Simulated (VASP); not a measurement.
TiAl2: single point with r2SCAN

The system is TiAl2.

```
CELL_PARAMETERS angstrom
1.98679 -5.96919 0.00214
2.04112 5.98698 0.05508
0.05826 0.01765 4.12387
ATOMIC_POSITIONS crystal
Ti 0.65308 0.35730 0.00264
Ti 0.35016 0.64652 0.00700
Al 0.00922 0.00993 0.01864
Al 0.82028 0.17159 0.50796
Al 0.15786 0.82804 0.50600
Al 0.49333 0.49240 0.48658
```

| Property | Result |
| --- | --- |
| Program | VASP 6.6.1 |
| Task | single point |
| Functional | r2SCAN |
| Potentials or basis | VASP PAW PBE potentials, release 64 (Ti_sv, Al) |
| Cutoff | 520 eV |
| k mesh | 4 × 4 × 4 |
| Occupations | gaussian, width 0.1 eV |
| Spin | no spin polarisation |

```json
{"Pressure": "-4.2 GPa", "Largest force": "1.422 eV/Å", "Band gap on the k mesh": "zero (bands 18 and 19 overlap by 0.96 eV)"}
```

Forces on the atoms (eV/Å):
```
Ti  -0.128 -1.096 -0.047
Ti   0.097  1.385 -0.309
Al  -0.362  0.104 -0.440
Al   0.051  0.132 -0.061
Al   0.194 -0.733 -0.010
Al   0.147  0.208  0.868
```

Stress tensor (GPa, compression positive):
```
-5.27 -0.60 -2.09
-0.60 -0.49 -0.98
-2.09 -0.98 -6.82
```

Levels at points of the mesh, in eV from the Fermi level:
```tsv
k point	band 15	band 16	band 17	band 18	band 19	band 20	band 21	band 22
(0.00, 0.00, 0.00)	-1.65	-0.82	-0.64	-0.50	0.47	0.67	0.85	0.87
(0.50, 0.00, 0.00)	-1.84	-1.32	-0.91	-0.55	0.82	1.07	1.43	1.53
(0.00, 0.50, 0.00)	-1.86	-1.30	-0.93	-0.60	0.88	1.09	1.49	1.52
(0.50, 0.50, 0.00)	-1.86	-1.22	-0.71	-0.61	0.24	1.10	1.20	1.24
(0.00, 0.00, 0.50)	-1.49	-1.16	-0.62	0.17	0.31	1.02	1.22	1.29
(0.50, 0.00, 0.50)	-2.66	-1.84	-1.21	-1.10	-0.40	1.20	1.29	1.49
(0.00, 0.50, 0.50)	-2.60	-1.84	-1.28	-1.18	-0.42	1.18	1.30	1.51
(0.50, 0.50, 0.50)	-1.81	-1.10	0.03	0.54	0.90	1.28	1.36	1.62
```

Wall time 5.3 min on 1 thread of Intel(R) Xeon(R) Platinum 8488C (Sapphire Rapids) (shared host), peak memory 0.32 GiB.

Caveat: the k points lie up to 0.41 Å⁻¹ apart, too coarse for converged energies and pressures of a metal; the PAW data sets were made with another functional, which shifts forces and pressure a little.
